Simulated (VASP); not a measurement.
Wanted: the native input for a VASP 6.6.1 run.

```
Task                   : single point
Functional             : PBE
Potentials or basis    : VASP PAW PBE potentials, release 64 (Zr_sv, Si)
Cutoff                 : 500 eV
k mesh                 : 6 × 6 × 6
Occupations            : gaussian, width 0.1 eV
Spin                   : no spin polarisation
Dipole correction      : no
Second try             : timeout
Further INCAR settings : ALGO = Normal; EDIFF = 1e-06; NBANDS = 30
```

The structure of Zr3Si2 lies in POSCAR:

```
Zr3Si2
1.0
    1.8715925550      1.0805644654      8.6828411426
   -1.8715925550      1.0805644654      8.6828411426
    0.0000000000     -2.1611289309      8.6828411426
Zr Si
3 2
Direct
    0.0000000000      0.0000000000      0.0000000000
    0.2138475900      0.2138475900      0.2138475900
    0.7861524100      0.7861524100      0.7861524100
    0.3946015564      0.3946015564      0.3946015564
    0.6053984436      0.6053984436      0.6053984436
```

One way to write it, as run:

INCAR

```
SYSTEM = Zr3Si2
ALGO = Normal ; EDIFF = 1E-6
ENCUT = 500 ; GGA = PE
GGA_COMPAT = .False. ; ISIF = 2
ISMEAR = 0 ; KPAR = 8
LASPH = .True. ; LCHARG = .False.
LREAL = .False. ; LWAVE = .False.
NBANDS = 30 ; NELM = 120
PREC = Accurate ; SIGMA = 0.1
```

KPOINTS

```
k-points
0
Gamma
  6 6 6
  0 0 0
```

Potentials or basis: VASP PAW PBE potentials, release 64 (Zr_sv, Si).

Launch:

```bash
$ cat potpaw_PBE.64/Zr_sv/POTCAR potpaw_PBE.64/Si/POTCAR > POTCAR
$ mpirun -np 8 vasp_std > vasp.out
```

It gave:

```
Pressure               : 0.0 GPa
Largest force          : 0.012 eV/Å
Band gap on the k mesh : zero (bands 22 and 23 overlap by 0.93 eV)
```

Run time: 2.7 min on 8 MPI ranks on Intel(R) Xeon(R) Platinum 8375C CPU @ 2.90GHz (Ice Lake) (shared host), peak memory 0.68 GiB a rank.
